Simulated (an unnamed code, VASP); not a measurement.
**WS2 in VASP and in the unnamed code**

```
W S
1.0
     3.73485    0.00000    0.00000
    -1.86742    3.23447    0.00000
     0.00000    0.00000    6.53736
W S
1 2
Direct
  0.00000 0.00000 0.50000
  0.33333 0.66667 0.50000
  0.66667 0.33333 0.50000
```

Alike in both runs: task relaxation of cell and atoms; functional PBE; k mesh 6 × 6 × 4; occupations gaussian, width 0.1 eV; collinear spin.

```csv
,VASP,unnamed code
version,VASP 6.6.1,unnamed code
potentials or method,"VASP PAW PBE potentials, release 64 (W_sv, S), cutoff 600 eV","scalar-relativistic, plane waves, PAW"
valence electrons in the cell,26,26
```

|  | VASP | unnamed code | unnamed code less VASP |
| --- | --- | --- | --- |
| gap on the k mesh at the Fermi level, each at its own relaxed structure (eV) | none | none | - |
| net moment per atom (μB) | 0.75 | 0.75 | -0.005 |
| size of the moment on the site where the two differ most (μB) | 1.71 | 1.37 | -0.338 |
| relaxed volume (Å³/atom) | 36.17 | 27.42 | -8.759 |
| relaxed cell length with the largest relative difference (Å) | 6.536 | 4.958 | -1.5774 |

Site moments also hang on the region over which each program counts them. A gap of «none» marks a metal or a gap that the smearing closes. One of these differences is far larger than is usual between the two programs; its cause wasn't traced. The unnamed code's warnings: no starting moments.

Spin-orbit coupling is off throughout. Noted on VASP's run: the volume moved by over 15 %.

How long it took:

|  | VASP | unnamed code |
| --- | --- | --- |
| wall time | not given | 53 s |
| run on | 1 core | 1 thread |
| processor | AMD EPYC 7R13 (Zen 3) | Intel Xeon Platinum 8259CL (Skylake/Cascade Lake) |
| launch command | `mpirun -np 1 vasp_std > vasp.out` | `dft run input.yaml --threads 1 --pin off --max-ram 2560MiB --backend cpu --events-out ev --progress --plain --runs-dir out` |

Each time is that of a single run on a shared host, so it is rough. The unnamed code's time covers its whole relaxation, of 12 steps. The unnamed code was a development build. These times show the scale of the cost.
